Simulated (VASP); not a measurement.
Set up this calculation in VASP 6.6.1, as the native input.

```
Task                   : single point
Functional             : PBEsol
Potentials or basis    : VASP PAW PBE potentials, release 64 (Ti_sv, Si)
Cutoff                 : 520 eV
k mesh                 : 14 × 14 × 12
Occupations            : gaussian, width 0.15 eV
Spin                   : no spin polarisation
Dipole correction      : no
Further INCAR settings : ALGO = Normal; EDIFF = 1e-07; NBANDS = 29
```

The structure of TiSi2 lies in POSCAR:

```
TiSi2
1.0
    1.8057092590     -6.4974289483      0.0000000000
    1.8057092590      6.4974289483      0.0000000000
    0.0000000000      0.0000000000      3.6511500751
Ti Si
2 4
Direct
    0.8975108623      0.1024891377      0.7500000000
    0.1024891377      0.8975108623      0.2500000000
    0.5599809709      0.4400190291      0.7500000000
    0.4400190291      0.5599809709      0.2500000000
    0.2497198722      0.7502801278      0.7500000000
    0.7502801278      0.2497198722      0.2500000000
```

One way to write it, as run:

INCAR

```
SYSTEM = TiSi2
  PREC = Accurate
  ENCUT = 520
  EDIFF = 1E-7
  ISMEAR = 0
  SIGMA = 0.15
  LREAL = .False.
  LASPH = .True.
  NELM = 80
  ALGO = Normal
  ISIF = 2
  LWAVE = .False.
  LCHARG = .True.
  GGA = PS
  LELF = .True.
  LVHAR = .True.
  NBANDS = 29
```

KPOINTS

```
Automatic mesh
0
Gamma
  14 14 12
  0 0 0
```

Potentials or basis: VASP PAW PBE potentials, release 64 (Ti_sv, Si).

Launch:

```bash
$ cat potpaw_PBE.64/Ti_sv/POTCAR potpaw_PBE.64/Si/POTCAR > POTCAR
$ mpirun -np 1 vasp_std > vasp.out
```

Results of the run:

- Pressure: -4.1 GPa
- Largest force: 0.352 eV/Å
- Band gap on the k mesh: zero (bands 20 and 21 overlap by 0.92 eV)

Caveat: the stress differs along the axes, from -8 to 4 GPa; the PAW data sets were made with another functional, which shifts forces and pressure a little.

Run time: 15 min on 1 thread of Intel(R) Xeon(R) 6975P-C (Granite Rapids), with other jobs on the host, peak memory 0.84 GiB.
